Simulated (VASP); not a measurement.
Write the native input for VASP 6.6.1 that does the following.

| Quantity | Value |
| --- | --- |
| Task | single point |
| Functional | PBE |
| Potentials or basis | VASP PAW PBE potentials, release 64 (Sn_d, C) |
| Cutoff | 600 eV |
| k mesh | 4 × 4 × 2 |
| Occupations | gaussian, width 0.2 eV |
| Spin | no spin polarisation |
| Dipole correction | no |
| Further INCAR settings | ALGO = Normal; EDIFF = 1e-06; NBANDS = 58 |

The structure of SnC4 lies in POSCAR:

```
SnC4
1.0
    4.2880667627      0.0000000000      0.0000000000
   -2.1440333813      3.7135747496      0.0000000000
    0.0000000000      0.0000000000     14.6406133733
Sn C
3 12
Direct
    0.0000000000      0.0000000000      0.5000000000
    0.6666666667      0.3333333333      0.6087911786
    0.3333333333      0.6666666667      0.3912088214
    0.0000664632      0.3334132118      0.1347990540
    0.3333467486      0.3334132118      0.1347990540
    0.3333467486     -0.0000664632      0.1347990540
    0.6665867882     -0.0000664632      0.1347990540
    0.6665867882      0.6666532514      0.1347990540
    0.0000664632      0.6666532514      0.1347990540
    0.3334132118      0.3333467486      0.8652009460
    0.3334132118      0.0000664632      0.8652009460
   -0.0000664632      0.3333467486      0.8652009460
    0.6666532514      0.0000664632      0.8652009460
    0.6666532514      0.6665867882      0.8652009460
   -0.0000664632      0.6665867882      0.8652009460
```

One way to write it, as run:

INCAR

```
PREC     = Accurate       # precision mode
ENCUT    = 600            # plane-wave cutoff, eV
EDIFF    = 1E-6           # SCF threshold, eV
ISMEAR   = 0              # smearing method
SIGMA    = 0.2            # smearing width, eV
LREAL    = False          # projectors in reciprocal space
LASPH    = True           # aspherical terms in the spheres
NELM     = 120            # most SCF steps
ALGO     = Normal         # electronic algorithm
ISIF     = 2              # what is computed and relaxed
LWAVE    = False          # write WAVECAR
LCHARG   = False          # write CHGCAR
GGA      = PE             # functional
NBANDS   = 58             # bands
GGA_COMPAT= False
```

KPOINTS

```
Automatic mesh
0
Gamma
  4 4 2
```

Potentials or basis: VASP PAW PBE potentials, release 64 (Sn_d, C).

Run with:

```console
$ cat potpaw_PBE.64/Sn_d/POTCAR potpaw_PBE.64/C/POTCAR > POTCAR
$ mpirun -np 1 vasp_std > vasp.out
```

It gave:

```
Pressure               : 0.0 GPa
Largest force          : 0.006 eV/Å
Band gap on the k mesh : zero (bands 45 and 46 overlap by 0.02 eV)
```

Caveat: the k points lie up to 0.42 Å⁻¹ apart; semilocal functionals underestimate gaps, and a narrow one can read as zero; spin-orbit coupling is left out, which moves the levels of the heavy elements; this functional lacks dispersion, which binds layers or chains, so the pressure and a relaxed spacing across them are unreliable.

Run time: 5.7 min on 1 thread of Intel Xeon 8481C (shared host), peak memory 0.43 GiB.
